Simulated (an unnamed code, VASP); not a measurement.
One calculation of Sn4F, two programs

INCAR

```
  PREC = Accurate
  ENCUT = 600
  EDIFF = 1E-6
  ISMEAR = 0
  SIGMA = 0.1
  LREAL = F
  LASPH = T
  NELM = 100
  ALGO = Normal
  ISIF = 3
  LWAVE = F
  LCHARG = F
  GGA = PE
  IBRION = 2
  NSW = 100
  EDIFFG = -0.01
  KPAR = 4
```

File KPOINTS:

```
Automatic mesh
0
Gamma
  8 4 8
```

Contents of POSCAR:

```
Sn4F
1.0
    5.1021290298      0.0000000000      0.0000000000
    0.0000000000      9.2279436585      0.0000000000
   -0.0717137802      0.0000000000      5.5396974798
Sn F
8 2
Direct
    0.5547217270      0.1591267219      0.2201910687
    0.4452782730      0.6591267219      0.2798089313
    0.9476857424      0.8638436703      0.1582934220
    0.0523142576      0.3638436703      0.3417065780
    0.0523142576      0.1361563297      0.8417065780
    0.9476857424      0.6361563297      0.6582934220
    0.5547217270      0.3408732781      0.7201910687
    0.4452782730      0.8408732781      0.7798089313
    0.0000000000      0.0000000000      0.5000000000
    0.0000000000      0.5000000000      0.0000000000
```

Input for the unnamed code:

```yaml
crystal:
  lattice:
    - [5.1021290298, 0.0, 0.0]
    - [0.0, 9.2279436585, 0.0]
    - [-0.0717137802, 0.0, 5.5396974798]
  atoms:
    - { symbol: Sn, position: [0.554721727, 0.1591267219, 0.2201910687] }
    - { symbol: Sn, position: [0.445278273, 0.6591267219, 0.2798089313] }
    - { symbol: Sn, position: [0.9476857424, 0.8638436703, 0.158293422] }
    - { symbol: Sn, position: [0.0523142576, 0.3638436703, 0.341706578] }
    - { symbol: Sn, position: [0.0523142576, 0.1361563297, 0.841706578] }
    - { symbol: Sn, position: [0.9476857424, 0.6361563297, 0.658293422] }
    - { symbol: Sn, position: [0.554721727, 0.3408732781, 0.7201910687] }
    - { symbol: Sn, position: [0.445278273, 0.8408732781, 0.7798089313] }
    - { symbol: F, position: [0.0, 0.0, 0.5] }
    - { symbol: F, position: [0.0, 0.5, 0.0] }
basis:
  ecutwfc: 420
kpoints:
  mp_grid: { grid: [8, 4, 8] }
hamiltonian:
  xc: pbe
scf:
  occupations: { method: gaussian, width: 0.1 }
output:
  forces: true
  stress: true
  eigenvalues: true
relax:
  adjacent_minimum: "off"
  f_tol: 0.01
  max_steps: 80
  cell: { stress_tol: 0.05 }
```

Change from the starting cell: the structure that the rattled cell fell into.

Alike in both runs: task relaxation of cell and atoms; functional PBE; k mesh 8 × 4 × 8; occupations gaussian, width 0.1 eV; no spin polarisation.

|  | VASP | unnamed code |
| --- | --- | --- |
| version | VASP 6.6.1 | unnamed code |
| potentials or method | VASP PAW PBE potentials, release 64 (Sn_d, F) | scalar-relativistic, plane waves, PAW |
| plane-wave cutoff (eV) | 600 | 420 |
| valence electrons in the cell | 126 | 126 |

The unnamed code gave:

- gap on the k mesh at the Fermi level, each at its own relaxed structure (eV): none
- relaxed volume (Å³/atom): 25.86
- relaxed length of the cell vector where the two differ most in proportion (Å): 9.286

Which values does VASP return?

gap on the k mesh at the Fermi level, each at its own relaxed structure (eV): none; relaxed volume (Å³/atom): 25.89; relaxed length of the cell vector where the two differ most in proportion (Å): 9.305.

A gap of «none» marks a metal or a gap that the smearing closes.

Time and hardware:

- unnamed code: 16 min of wall time on 1 thread of an Intel Xeon at 2.7 GHz, started by `dft run input.yaml --threads 1 --pin off --max-ram 2560MiB --backend cpu --events-out ev --progress --plain --runs-dir out`.

Each run was timed once on a host shared with other jobs, which can slow it. The unnamed code's time covers its whole relaxation, of 7 steps. The unnamed code was a development build. These times show the scale of the cost.
